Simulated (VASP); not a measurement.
# PbSO in VASP: single point with PBE

Aim: the single point of PbSO with PBE.

Everything below comes from runs of VASP 6.6.1. Logs are shortened: lines on timing, memory, paths and dates and some standing lists are left out, and cuts for length are marked.

## Step 1: The cell of the first run

The cell holds a slab with vacuum, 3 atoms: a = 3.601 Å, b = 3.601 Å, c = 29.366 Å, α = 90.00°, β = 90.00°, γ = 120.00°.

## Step 2: Single point, PBE, non-collinear spin, zero start, spin-orbit coupling

Input file INCAR:

```
PREC = Accurate
ENCUT = 520
EDIFF = 1E-7
ISMEAR = -1
SIGMA = 0.02
LREAL = False
LASPH = True
NELM = 150
ALGO = Normal
ISIF = 2
LWAVE = False
LCHARG = True
MAGMOM = 0 0 0 0 0 0 0 0 0
LORBIT = 11
LSORBIT = True
GGA_COMPAT = False
LORBMOM = True
LDIPOL = True
IDIPOL = 3
DIPOL = 0.5 0.5 0.306
GGA = PE
LVHAR = True
LVACPOTAV = True
NBANDS = 39
```

Input file KPOINTS:

```
Automatic mesh
0
Gamma
  12 12 1
```

Input file POSCAR:

```
PbSO
1.0
    3.6008601086      0.0000000000      0.0000000000
   -1.8004300543      3.1184363295      0.0000000000
    0.0000000000      0.0000000000     29.3658943288
Pb O S
1 1 1
Direct
    0.0000000000      0.0000000000      0.3136998290
    0.3333333333      0.6666666667      0.3459465917
    0.6666666667      0.3333333333      0.2597875219
```

Potentials or basis: VASP PAW PBE potentials, release 64 (Pb_d, O, S).

Run with:

```console
$ cat potpaw_PBE.64/Pb_d/POTCAR potpaw_PBE.64/O/POTCAR potpaw_PBE.64/S/POTCAR > POTCAR
$ mpirun -np 1 vasp_ncl > vasp.out
```

OUTCAR:

```text
PREC = Accurate
   ENCUT = 520
   EDIFF = 1E-7
   ISMEAR = -1
   LREAL = False
   LASPH = True
   NELM = 150
   ISIF = 2
   LORBIT = 11
   LSORBIT = True
   GGA = PE

 ion  position               nearest neighbor table
   1  0.000  0.000  0.314-   2 2.28   2 2.28   2 2.28   3 2.61   3 2.61   3 2.61
   2  0.333  0.667  0.346-   1 2.28   1 2.28   1 2.28
   3  0.667  0.333  0.260-   1 2.61   1 2.61   1 2.61

  LATTYP: Found a hexagonal cell.
 ALAT       =     3.6008601086
 C/A-ratio  =     8.1552444258

  Lattice vectors:

 A1 = (   3.6008601086,   0.0000000000,   0.0000000000)
 A2 = (  -1.8004300543,   3.1184363295,   0.0000000000)
 A3 = (   0.0000000000,   0.0000000000,  29.3658943288)

Analysis of symmetry for initial positions (statically):
=====================================================================
 Subroutine PRICEL returns:
 Original cell was already a primitive cell.

 Routine SETGRP: Setting up the symmetry group for a
 hexagonal supercell.

 Subroutine GETGRP returns: Found  6 space group operations
 (whereof  6 operations were pure point group operations)
 out of a pool of 24 trial point group operations.

The static configuration has the point symmetry C_3v.

Analysis of symmetry for dynamics (positions and initial velocities):
=====================================================================
 Subroutine PRICEL returns:
 Original cell was already a primitive cell.

 Routine SETGRP: Setting up the symmetry group for a
 hexagonal supercell.

 Subroutine GETGRP returns: Found  6 space group operations
 (whereof  6 operations were pure point group operations)
 out of a pool of 24 trial point group operations.

The dynamic configuration has the point symmetry C_3v.

Analysis of structural, dynamic, and magnetic symmetry:
=====================================================================
 Subroutine PRICEL returns:
 Original cell was already a primitive cell.

 Routine SETGRP: Setting up the symmetry group for a
 hexagonal supercell.

 Subroutine GETGRP returns: Found  6 space group operations
 (whereof  6 operations were pure point group operations)
 out of a pool of 24 trial point group operations.

The overall configuration has the point symmetry C_3v.

 Subroutine INISYM returns: Found  6 space group operations
 (whereof  6 operations are pure point group operations),
 and found     1 'primitive' translations

----------------------------------------------------------------------------------------

                                     Primitive cell

  volume of cell :     329.7512

  direct lattice vectors                    reciprocal lattice vectors
     3.600860109  0.000000000  0.000000000     0.277711427  0.160336767  0.000000000
    -1.800430054  3.118436330  0.000000000     0.000000000  0.320673535  0.000000000
     0.000000000  0.000000000 29.365894329     0.000000000  0.000000000  0.034053109

  length of vectors
     3.600860109  3.600860109 29.365894329     0.320673535  0.320673535  0.034053109

  position of ions in fractional coordinates (direct lattice)
     0.000000000  0.000000000  0.313699829
     0.333333333  0.666666667  0.345946592
     0.666666667  0.333333333  0.259787522

  ion indices of the primitive-cell ions
   primitive index   ion index
                 1           1
                 2           2
                 3           3

----------------------------------------------------------------------------------------

 KPOINTS: Automatic mesh

Automatic generation of k-mesh.
 Grid dimensions read from file:
 generate k-points for:   12   12    1

 Generating k-lattice:

  Cartesian coordinates                     Fractional coordinates (reciprocal lattice)
     0.023142619  0.013361397  0.000000000     0.083333333  0.000000000  0.000000000
     0.000000000  0.026722795  0.000000000     0.000000000  0.083333333  0.000000000
     0.000000000  0.000000000  0.034053109     0.000000000  0.000000000  1.000000000
[... 104 lines left out ...]
  ---------------------------------------------------
  ext. energy  EPLUGINS =         0.00000000
  ---------------------------------------------------
  free energy    TOTEN  =       -13.68615696 eV

  energy without entropy =      -13.68614211  energy(sigma->0) =      -13.68614954

 E-fermi :  -4.3979     XC(G=0):  -2.0735

 val. band max:       -4.5093109580   @ k =   0.0000   0.0000   0.0000
 cond. band min:      -4.2875102079   @ k =   0.0000   0.0000   0.0000
 fundamental gap:      0.2218007501
 Fermi energy:        -4.3978532983

 k-point     1 :       0.0000    0.0000    0.0000
  band No.  band energies     occupation
      1     -22.6149      1.00000
      2     -22.6149      1.00000
      3     -22.3079      1.00000
      4     -22.3079      1.00000
      5     -21.9251      1.00000
      6     -21.9251      1.00000
[... 973 lines left out ...]
     37       3.7373      0.00000
     38       3.8098      0.00000

 [... further k-points ...]

 [bands above 38 left out]

------------------------ aborting loop because EDIFF is reached ----------------------------------------

 vacuum level on the upper side and lower side of the slab       (xc-potential included)        -0.026        -0.171

  FORCE on cell =-STRESS in cart. coord.  units (eV):
  Direction    XX          YY          ZZ          XY          YZ          ZX
  --------------------------------------------------------------------------------------
  -------------------------------------------------------------------------------------
  Total        1.1609094      1.1609094      0.7138298      0.0000000      0.0000000      0.0000000
  in kB        5.6405642      5.6405642      3.4683180      0.0000000      0.0000000      0.0000000
  external PRESSURE =       4.9164822 kB  Pullay stress =       0.0000000 kB

 VOLUME and BASIS-vectors are now :
 -----------------------------------------------------------------------------
  energy-cutoff  :      520.00
  volume of cell :      329.75
      direct lattice vectors                 reciprocal lattice vectors
     3.600860109  0.000000000  0.000000000     0.277711427  0.160336767  0.000000000
    -1.800430054  3.118436330  0.000000000     0.000000000  0.320673535  0.000000000
     0.000000000  0.000000000 29.365894329     0.000000000  0.000000000  0.034053109

 POSITION                                       TOTAL-FORCE (eV/Angst)
 -----------------------------------------------------------------------------------
      0.00000      0.00000      9.21208         0.000000      0.000000     -0.070558
     -0.00000      2.07896     10.15903        -0.000000      0.000000      0.344301
      1.80043      1.03948      7.62889         0.000000     -0.000000     -0.273744
 -----------------------------------------------------------------------------------
    total drift:                               -0.000001      0.000000     -0.000206

  FREE ENERGIE OF THE ION-ELECTRON SYSTEM (eV)
  ---------------------------------------------------
  free  energy   TOTEN  =       -13.6861569581 eV

  energy  without entropy=      -13.6861421139  energy(sigma->0) =      -13.68614954

 vacuum level on the upper side and lower side of the slab         2.031         1.818

 orbital moment (x)

 # of ion     p       d       tot
 ----------------------------------------
  1        -0.000   0.000   0.000
  2        -0.000   0.000  -0.000
  3        -0.000   0.000  -0.000
 ----------------------------------------
           -0.000   0.000  -0.000

 orbital moment (y)

 # of ion     p       d       tot
 ----------------------------------------
  1         0.000  -0.000  -0.000
  2         0.000   0.000   0.000
  3         0.000   0.000   0.000
 ----------------------------------------
            0.000  -0.000   0.000

 orbital moment (z)

 # of ion     p       d       tot
 ----------------------------------------
  1         0.000  -0.000  -0.000
  2         0.000   0.000   0.000
  3         0.000   0.000   0.000
 ----------------------------------------
            0.000  -0.000  -0.000

 Spin-Orbit-Coupling matrix elements

 Ion:    1  E_soc:     -0.8003298
 l=   1
     0.0000000    -0.0677672    -0.0690038
    -0.0677672     0.0000000    -0.0677672
    -0.0690038    -0.0677672     0.0000000
 l=   2
     0.0000000    -0.0130047     0.0000000    -0.0130047    -0.0523490
    -0.0130047     0.0000000    -0.0391610    -0.0129369    -0.0130047
     0.0000000    -0.0391610     0.0000000    -0.0391610     0.0000000
    -0.0130047    -0.0129369    -0.0391610     0.0000000    -0.0130047
    -0.0523490    -0.0130047     0.0000000    -0.0130047     0.0000000
 l=   3
     0.0000000     0.0000000     0.0000000     0.0000000     0.0000000     0.0000000     0.0000000
     0.0000000     0.0000000     0.0000000     0.0000000     0.0000000     0.0000000     0.0000000
     0.0000000     0.0000000     0.0000000     0.0000000     0.0000000     0.0000000     0.0000000
     0.0000000     0.0000000     0.0000000     0.0000000     0.0000000     0.0000000     0.0000000
[... 29 lines left out ...]
 l=   2
     0.0000000     0.0000000     0.0000000     0.0000000     0.0000000
     0.0000000     0.0000000     0.0000000     0.0000000     0.0000000
     0.0000000     0.0000000     0.0000000     0.0000000     0.0000000
     0.0000000     0.0000000     0.0000000     0.0000000     0.0000000
     0.0000000     0.0000000     0.0000000     0.0000000     0.0000000
 l=   3
     0.0000000     0.0000000     0.0000000     0.0000000     0.0000000     0.0000000     0.0000000
     0.0000000     0.0000000     0.0000000     0.0000000     0.0000000     0.0000000     0.0000000
     0.0000000     0.0000000     0.0000000     0.0000000     0.0000000     0.0000000     0.0000000
     0.0000000     0.0000000     0.0000000     0.0000000     0.0000000     0.0000000     0.0000000
     0.0000000     0.0000000     0.0000000     0.0000000     0.0000000     0.0000000     0.0000000
     0.0000000     0.0000000     0.0000000     0.0000000     0.0000000     0.0000000     0.0000000
     0.0000000     0.0000000     0.0000000     0.0000000     0.0000000     0.0000000     0.0000000

 total charge

# of ion       s       p       d       tot
------------------------------------------
    1        1.130   0.776   9.955  11.862
    2        1.588   3.302   0.000   4.890
    3        1.375   2.321   0.000   3.696
--------------------------------------------------
tot          4.094   6.399   9.955  20.449

 magnetization (x)

# of ion       s       p       d       tot
------------------------------------------
    1        0.000   0.000   0.000   0.000
    2       -0.000   0.000   0.000  -0.000
    3        0.000  -0.000   0.000  -0.000
--------------------------------------------------
tot         -0.000  -0.000   0.000  -0.000

 magnetization (y)

# of ion       s       p       d       tot
------------------------------------------
    1        0.000   0.000   0.000   0.000
    2        0.000   0.000   0.000   0.000
    3        0.000   0.000   0.000   0.000
--------------------------------------------------
tot          0.000   0.000   0.000   0.000

 magnetization (z)

# of ion       s       p       d       tot
------------------------------------------
    1       -0.000  -0.000  -0.000  -0.000
    2        0.000   0.000   0.000   0.000
    3        0.000   0.000   0.000   0.000
--------------------------------------------------
tot         -0.000   0.000  -0.000   0.000
```

Run time: 31 min. Hardware: 1 thread of Intel Xeon Platinum 8488C (Sapphire Rapids), shared host; peak memory 1.4 GiB.

What came out:

| Item | Value |
| --- | --- |
| Free energy | -13.6862 eV |
| Largest force | 0.344 eV/Å |
| Net moment | 0.00 μB per cell |
| Valence electrons inside the program's atomic spheres | Pb 11.86; O 4.89; S 3.70 |
| Work function of the upper face | 6.43 eV |
| Work function of the lower face | 6.22 eV |

Forces on the atoms (eV/Å):
```
Pb   0.000  0.000 -0.071
O    0.000  0.000  0.344
S    0.000  0.000 -0.274
```

Moments on the atoms (μB; x, y, z):
```
Pb  0.00 0.00 0.00
O   0.00 0.00 0.00
S   0.00 0.00 0.00
```
